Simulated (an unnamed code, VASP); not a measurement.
**Two plane-wave programs on SiC**

```
Si C
1.0
     3.10667    0.00000    0.00001
     0.00000    4.97840    0.00000
     1.55334    0.00000    2.66131
Si C
2 2
Direct
  0.33330 0.99637 0.33341
  0.66670 0.49637 0.66659
  0.33241 0.61863 0.33519
  0.66759 0.11863 0.66481
```

Alike in both runs: task single point; functional r2SCAN; k mesh 9 × 6 × 10; occupations gaussian, width 0.02 eV; no spin polarisation.

|  | VASP | unnamed code |
| --- | --- | --- |
| version | VASP 6.6.1 | unnamed code |
| potentials or method | VASP PAW PBE potentials, release 64 (Si, C) | scalar-relativistic, plane waves, PAW |
| plane-wave cutoff (eV) | 660 | 500 |
| valence electrons in the cell | 16 | 16 |

```tsv
	VASP	unnamed code	unnamed code less VASP
gap on the k mesh at the Fermi level (eV)	2.79	2.78	-0.011
pressure (GPa)	0.6	1.0	+0.41
traceless stress, the component that is largest in VASP (GPa)	6.60	6.55	-0.054
```

VASP's potentials were made for PBE, not for r2SCAN. The unnamed code's warnings: near symmetry operations not taken.

How long it took:

|  | VASP | unnamed code |
| --- | --- | --- |
| wall time | not given | 2.5 s |
| run on | 1 core | 4 threads |
| processor | virtual AMD Turin | AMD EPYC 9R45 (Zen 5) |
| launch command | `mpirun -np 1 vasp_std > vasp.out` | `dft run input.yaml --threads 4 --pin off --max-ram 10240MiB --backend cpu --events-out ev --progress --plain --runs-dir out` |

Each time is that of a single run on a shared host, so it is rough. A run may also have computed things that aren't shown. The unnamed code was a development build. These times show the scale of the cost.
